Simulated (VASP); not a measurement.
# Hf2O3 (P1) in VASP: a series of runs

The runs below take Hf2O3 through single point, with PBE.

Everything below comes from runs of VASP 6.6.1. Logs are shortened: lines on timing, memory, paths and dates and some standing lists are left out, and cuts for length are marked.

**1. The cell of the first run**

The typed cell holds 10 atoms: a = 5.086 Å, b = 5.238 Å, c = 5.134 Å, α = 89.58°, β = 98.13°, γ = 90.23°.

**2. Single point, PBE**

Contents of INCAR:

```
PREC = Accurate
ENCUT = 520
EDIFF = 1E-6
ISMEAR = 0
SIGMA = 0.05
LREAL = F
LASPH = T
NELM = 100
ALGO = Normal
ISIF = 2
LWAVE = F
LCHARG = T
GGA = PE
LELF = T
LVHAR = T
NBANDS = 49
```

Contents of KPOINTS:

```
Automatic mesh
0
Gamma
  6 6 6
```

Contents of POSCAR:

```
Hf2O3
1.0
    5.0854426357     -0.0105840567      0.0632863149
   -0.0107240607      5.2382136231      0.0172925685
   -0.7887290536      0.0191622172      5.0725827698
Hf O
4 6
Direct
    0.2882902870      0.0441011006      0.2160598817
    0.7261796791      0.5488543926      0.2928374864
    0.7236849648      0.9636317721      0.7824120534
    0.2701737688      0.4622887849      0.7165258940
    0.5513750146      0.2666861006      0.0161422584
    0.5451979912      0.2503106932      0.5160410963
    0.4514781980      0.7441554442      0.9849630996
    0.0775252143      0.3597312959      0.3234374040
    0.9068405970      0.6360545102      0.6876637378
    0.0847542851      0.1344859056      0.8305170885
```

Potentials or basis: VASP PAW PBE potentials, release 64 (Hf_pv, O).

Command:

```sh
$ cat potpaw_PBE.64/Hf_pv/POTCAR potpaw_PBE.64/O/POTCAR > POTCAR
$ mpirun -np 1 vasp_std > vasp.out
```

OUTCAR:

```text
PREC = Accurate
   ENCUT = 520
   EDIFF = 1E-6
   ISMEAR = 0
   LREAL = F
   LASPH = T
   NELM = 100
   ISIF = 2
   GGA = PE

 ion  position               nearest neighbor table
   1  0.288  0.044  0.216-   8 2.09   5 2.14  10 2.15   6 2.17   7 2.21   4 3.35   3 3.38   4 3.40
                             3 3.40   2 3.41   3 3.42   2 3.44
   2  0.726  0.549  0.293-   8 2.03   9 2.16   5 2.16   7 2.20   6 2.21   4 3.30   3 3.34   3 3.39
                             1 3.41   4 3.42   1 3.44   4 3.52
   3  0.724  0.964  0.782-  10 2.02   9 2.05   6 2.14   7 2.17   5 2.25   2 3.34   1 3.38   2 3.39
                             1 3.40   1 3.42   4 3.47   4 3.47   4 3.85
   4  0.270  0.462  0.717-   9 2.05  10 2.08   7 2.14   6 2.16   8 2.18   5 2.20   2 3.30   1 3.35
                             1 3.40   2 3.42   3 3.47   3 3.47   2 3.52   3 3.85
   5  0.551  0.267  0.016-   1 2.14   2 2.16   4 2.20   3 2.25
   6  0.545  0.250  0.516-   3 2.14   4 2.16   1 2.17   2 2.21
   7  0.451  0.744  0.985-   4 2.14   3 2.17   2 2.20   1 2.21
   8  0.078  0.360  0.323-   2 2.03   1 2.09   4 2.18
   9  0.907  0.636  0.688-   4 2.05   3 2.05   2 2.16
  10  0.085  0.134  0.831-   3 2.02   4 2.08   1 2.15

  LATTYP: Found a triclinic cell.
 ALAT       =     7.3159351764
 B/A-ratio  =     0.7160059538
 C/A-ratio  =     1.4661720318
 COS(alpha) =     0.0003775804
 COS(beta)  =     0.6124680509
 COS(gamma) =     0.7188471864

  Lattice vectors:

 A1 = (  -5.0961666964,   5.2487976798,  -0.0459937464)
 A2 = (  -0.0107240607,   5.2382136231,   0.0172925685)
 A3 = (  -9.3821562178,   0.0020058962,  -5.1991553996)

Analysis of symmetry for initial positions (statically):
=====================================================================
 Subroutine PRICEL returns:
 Original cell was already a primitive cell.

 Routine SETGRP: Setting up the symmetry group for a
 triclinic supercell.

 Subroutine GETGRP returns: Found  1 space group operations
 (whereof  1 operations were pure point group operations)
 out of a pool of  2 trial point group operations.

The static configuration has the point symmetry C_1 .

Analysis of symmetry for dynamics (positions and initial velocities):
=====================================================================
 Subroutine PRICEL returns:
 Original cell was already a primitive cell.

 Routine SETGRP: Setting up the symmetry group for a
 triclinic supercell.

 Subroutine GETGRP returns: Found  1 space group operations
 (whereof  1 operations were pure point group operations)
 out of a pool of  2 trial point group operations.

[... 126 lines left out ...]
   PSTRESS=    0.0 pullay stress
   NELECT =      76.0000    total number of electrons
   NUPDOWN=      -1.0000    fix difference up-down
   EMIN   =  10.00;   EMAX   =-10.00  energy-range for DOS
   EFERMI =   0.00;   METHOD = LEGACY
   ISMEAR =     0;   SIGMA  =   0.05  broadening in eV -4-tet -1-fermi 0-gaus
   EFERMI_NEDOS =   21; number of points for ismear=-14 and -15
   IALGO  =     38    algorithm
   IMIX   =      4    mixing-type and parameters
     AMIX     =   0.40;   BMIX     =  1.00
     AMIX_MAG =   1.60;   BMIX_MAG =  1.00
  volume/ion in A,a.u.               =      13.54        91.36
  Fermi-wavevector in a.u.,A,eV,Ry     =   1.350480  2.552037 24.814246  1.823796
  Thomas-Fermi vector in A             =   2.477981
   LORBIT       =      0    0 simple, 1 ext, 2 COOP (PROOUT), +10 PAW based schemes
   GGA     = PE    functional components
   LHFCALC =     F    Hartree Fock is set to
   AEXX    =    0.0000 exact exchange contribution
   IVDW    =     0    specifies the selected vdW correction
   LEPSILON=     F    determine dielectric tensor
   LRPA    =     F    only Hartree local field effects (RPA)
 non-spin polarized calculation
 Gauss-broadening in eV      SIGMA  =   0.05
  energy-cutoff  :      520.00
  volume of cell :      135.39
 maximum number of plane-waves:      3687
 NGX is ok and might be reduce to    40
   NGX = 19   NGY = 19   NGZ = 19

 number of electron      76.0000001 magnetization

 Free energy of the ion-electron system (eV)
  ---------------------------------------------------
  ext. energy  EPLUGINS =         0.00000000
  ---------------------------------------------------
  free energy    TOTEN  =       -99.45822717 eV

  energy without entropy =      -99.45822685  energy(sigma->0) =      -99.45822701

 E-fermi :   5.6135     XC(G=0): -11.0649

 val. band max:        5.4777041462   @ k =  -0.1667   0.1667   0.3333
 cond. band min:       5.7432008223   @ k =   0.5000   0.5000   0.5000
 fundamental gap:      0.2654966762
 Fermi energy:         5.6135367929

 k-point     1 :       0.0000    0.0000    0.0000
  band No.  band energies     occupation
      1     -27.0840      2.00000
      2     -26.9964      2.00000
      3     -26.9027      2.00000
      4     -26.7587      2.00000
      5     -26.6985      2.00000
      6     -26.6636      2.00000
[... 1237 lines left out ...]
     48       9.2900      0.00000
     49       9.3723      0.00000

 [... further k-points ...]

------------------------ aborting loop because EDIFF is reached ----------------------------------------

  FORCE on cell =-STRESS in cart. coord.  units (eV):
  Direction    XX          YY          ZZ          XY          YZ          ZX
  --------------------------------------------------------------------------------------
  -------------------------------------------------------------------------------------
  Total       -2.0111979     -2.1030497     -1.9741972      0.2034787     -0.1676355     -0.1577637
  in kB      -23.8008007    -24.8877878    -23.3629290      2.4079953     -1.9838228     -1.8669975
  external PRESSURE =     -24.0171725 kB  Pullay stress =       0.0000000 kB

 VOLUME and BASIS-vectors are now :
 -----------------------------------------------------------------------------
  energy-cutoff  :      520.00
  volume of cell :      135.39
      direct lattice vectors                 reciprocal lattice vectors
     5.085442636 -0.010584057  0.063286315     0.196260594  0.000301062  0.030515158
    -0.010724061  5.238213623  0.017292569     0.000405516  0.190907779 -0.000658121
    -0.788729054  0.019162217  5.072582770    -0.002449959 -0.000654566  0.196759764

 POSITION                                       TOTAL-FORCE (eV/Angst)
 -----------------------------------------------------------------------------------
      1.29520      0.23210      1.11499         0.071370      0.195443     -0.112614
      3.45609      2.87294      1.54089         0.013877     -0.159389      0.025408
      3.05281      5.05504      4.03131         0.036968      0.045371      0.026984
      0.80385      2.43244      3.65973        -0.048099     -0.118826      0.015517
      2.78839      1.39143      0.12139        -0.055577     -0.001505      0.004132
      2.36287      1.31530      2.65649        -0.051072     -0.017200     -0.000465
      1.51112      3.91214      5.03775         0.040742      0.007243      0.005871
      0.13529      1.88973      1.65179        -0.011842     -0.011623      0.058556
      4.06248      3.33537      3.55662         0.025201      0.042742     -0.064622
     -0.22548      0.71948      4.22056        -0.021567      0.017746      0.041232
 -----------------------------------------------------------------------------------
    total drift:                               -0.000401     -0.000181     -0.000646

  FREE ENERGIE OF THE ION-ELECTRON SYSTEM (eV)
  ---------------------------------------------------
  free  energy   TOTEN  =       -99.4582271722 eV

  energy  without entropy=      -99.4582268519  energy(sigma->0) =      -99.45822701
```

OSZICAR:

```text
N       E                     dE             d eps       ncg     rms          rms(c)
DAV:   1     0.477376611815E+03    0.47738E+03   -0.42823E+04 10976   0.153E+03
DAV:   2    -0.829017649779E+02   -0.56028E+03   -0.54270E+03 13517   0.395E+02
DAV:   3    -0.115566827633E+03   -0.32665E+02   -0.32366E+02 13157   0.833E+01
DAV:   4    -0.116140956160E+03   -0.57413E+00   -0.57189E+00 13888   0.113E+01
DAV:   5    -0.116149423525E+03   -0.84674E-02   -0.84613E-02 13742   0.130E+00    0.994E+01
DAV:   6    -0.998207542578E+02    0.16329E+02   -0.89497E+01 12392   0.393E+01    0.790E+01
DAV:   7    -0.995099986147E+02    0.31076E+00   -0.62116E+00 13320   0.125E+01    0.431E+01
DAV:   8    -0.994984608149E+02    0.11538E-01   -0.52249E-01 13764   0.387E+00    0.892E+00
DAV:   9    -0.994599410942E+02    0.38520E-01   -0.17201E-01 12912   0.206E+00    0.393E+00
DAV:  10    -0.994581181081E+02    0.18230E-02   -0.17299E-02 13894   0.666E-01    0.320E-01
DAV:  11    -0.994581613481E+02   -0.43240E-04   -0.20932E-03 13800   0.264E-01    0.464E-01
DAV:  12    -0.994582063261E+02   -0.44978E-04   -0.49059E-04 13398   0.111E-01    0.767E-02
DAV:  13    -0.994582206197E+02   -0.14294E-04   -0.81656E-05 13552   0.488E-02    0.264E-02
DAV:  14    -0.994582262584E+02   -0.56387E-05   -0.93207E-06 12263   0.176E-02    0.831E-03
DAV:  15    -0.994582273155E+02   -0.10571E-05   -0.20818E-06  9632   0.776E-03    0.127E-02
DAV:  16    -0.994582271722E+02    0.14330E-06   -0.44811E-07  8488   0.375E-03
   1 F= -.99458227E+02 E0= -.99458227E+02  d E =-.320383E-06
```

Wall time 6.4 min (1 thread of Intel Xeon 6975P-C (Granite Rapids), shared host); peak memory 0.62 GiB.

Results:

| Property | Result |
| --- | --- |
| Free energy | -99.4582 eV |
| Pressure | -2.4 GPa |
| Largest force | 0.237 eV/Å |
| Band gap on the k mesh | 0.27 eV (least direct gap 0.44 eV) |

Forces in eV/Å, atoms in the order of the input:
```
Hf   0.071  0.195 -0.113
Hf   0.014 -0.159  0.025
Hf   0.037  0.045  0.027
Hf  -0.048 -0.119  0.016
O   -0.056 -0.002  0.004
O   -0.051 -0.017  0.000
O    0.041  0.007  0.006
O   -0.012 -0.012  0.059
O    0.025  0.043 -0.065
O   -0.022  0.018  0.041
```

Levels at points of the mesh, in eV from the valence-band top:
| k point | band 36 | band 37 | band 38 | band 39 | band 40 | band 41 |
| --- | --- | --- | --- | --- | --- | --- |
| (0.00, 0.00, 0.00) | -3.63 | -2.09 | -0.06 | 0.86 | 1.66 | 1.82 |
| (0.50, 0.00, 0.00) | -3.68 | -1.24 | -0.74 | 0.88 | 1.24 | 1.84 |
| (0.00, 0.50, 0.00) | -3.75 | -1.13 | -0.49 | 0.43 | 1.45 | 2.09 |
| (0.50, 0.50, 0.00) | -3.85 | -1.31 | -0.50 | 0.72 | 1.14 | 1.76 |
| (0.00, 0.00, 0.50) | -3.84 | -1.26 | -0.09 | 0.65 | 1.45 | 1.67 |
| (0.50, 0.00, 0.50) | -3.76 | -1.02 | -0.22 | 0.62 | 1.23 | 1.57 |
| (0.00, 0.50, 0.50) | -4.02 | -0.62 | -0.43 | 0.58 | 1.25 | 1.63 |
| (0.50, 0.50, 0.50) | -4.15 | -0.59 | -0.18 | 0.27 | 1.15 | 1.85 |

Caveat: spin-orbit coupling is left out, which moves the levels of the heavy elements. A k mesh can miss the band edges.

**3. Single point, PBE**

This run uses another cell than the first one, of 13.84 Å³/atom.

Contents of INCAR:

```
PREC = Accurate ; ENCUT = 520
EDIFF = 1E-6 ; ISMEAR = 0
SIGMA = 0.05 ; LREAL = False
LASPH = True ; NELM = 100
ALGO = Normal ; ISIF = 2
LWAVE = False ; LCHARG = True
GGA = PE ; LELF = True
LVHAR = True ; NBANDS = 49
```

Contents of KPOINTS:

```
regular mesh
0
Gamma
  6 6 6
```

Contents of POSCAR:

```
Hf2O3
1.0
    5.1180000000      0.0000000000      0.0000000000
    0.0000000000      5.1857000000      0.0000000000
   -0.8586630598      0.0000000000      5.2138671406
Hf O
4 6
Direct
    0.2755000000      0.0397000000      0.2080000000
    0.7245000000      0.5397000000      0.2920000000
    0.7245000000      0.9603000000      0.7920000000
    0.2755000000      0.4603000000      0.7080000000
    0.5513000000      0.2581000000      0.0199000000
    0.5513000000      0.2419000000      0.5199000000
    0.4487000000      0.7419000000      0.9801000000
    0.0742000000      0.3316000000      0.3467000000
    0.9258000000      0.6684000000      0.6533000000
    0.0742000000      0.1684000000      0.8467000000
```

Potentials or basis: VASP PAW PBE potentials, release 64 (Hf_pv, O).

Command:

```sh
$ cat potpaw_PBE.64/Hf_pv/POTCAR potpaw_PBE.64/O/POTCAR > POTCAR
$ mpirun -np 1 vasp_std > vasp.out
```

It took 7.8 min on 1 thread of Intel Xeon 6975P-C (Granite Rapids), shared host; peak memory 0.62 GiB.

Results (log left out):

- Free energy: -99.3390 eV
- Pressure: -3.0 GPa
- Largest force: 0.859 eV/Å
- Band gap on the k mesh: 0.45 eV (least direct gap 0.72 eV)

Forces in eV/Å, atoms in the order of the input:
```
Hf   0.509  0.307 -0.076
Hf   0.041  0.263 -0.255
Hf   0.023  0.007 -0.007
Hf   0.082 -0.134  0.228
O   -0.040  0.065  0.068
O   -0.097  0.019 -0.017
O    0.454  0.066  0.099
O   -0.485  0.087 -0.216
O    0.010 -0.015 -0.040
O   -0.498 -0.666  0.217
```

Stress tensor (GPa, compression positive):
```
-2.66 -0.45  0.23
-0.45 -2.62  0.85
 0.23  0.85 -3.58
```

Levels at points of the mesh, in eV from the valence-band top:
| k point | band 36 | band 37 | band 38 | band 39 | band 40 | band 41 |
| --- | --- | --- | --- | --- | --- | --- |
| (0.00, 0.00, 0.00) | -3.49 | -1.96 | -0.06 | 0.94 | 1.70 | 1.79 |
| (0.50, 0.00, 0.00) | -3.50 | -1.04 | -0.58 | 0.84 | 1.34 | 1.74 |
| (0.00, 0.50, 0.00) | -3.62 | -0.82 | -0.38 | 0.45 | 1.62 | 2.05 |
| (0.50, 0.50, 0.00) | -3.87 | -1.08 | -0.28 | 0.65 | 1.21 | 1.82 |
| (0.00, 0.00, 0.50) | -3.82 | -1.08 | -0.04 | 0.68 | 1.48 | 1.81 |
| (0.50, 0.00, 0.50) | -3.85 | -0.81 | -0.06 | 0.69 | 1.29 | 1.76 |
| (0.00, 0.50, 0.50) | -4.01 | -0.54 | -0.32 | 0.77 | 1.43 | 1.66 |
| (0.50, 0.50, 0.50) | -4.01 | -0.50 | -0.20 | 0.68 | 1.09 | 1.85 |

Caveat: spin-orbit coupling is left out, which moves the levels of the heavy elements. A k mesh can miss the band edges.
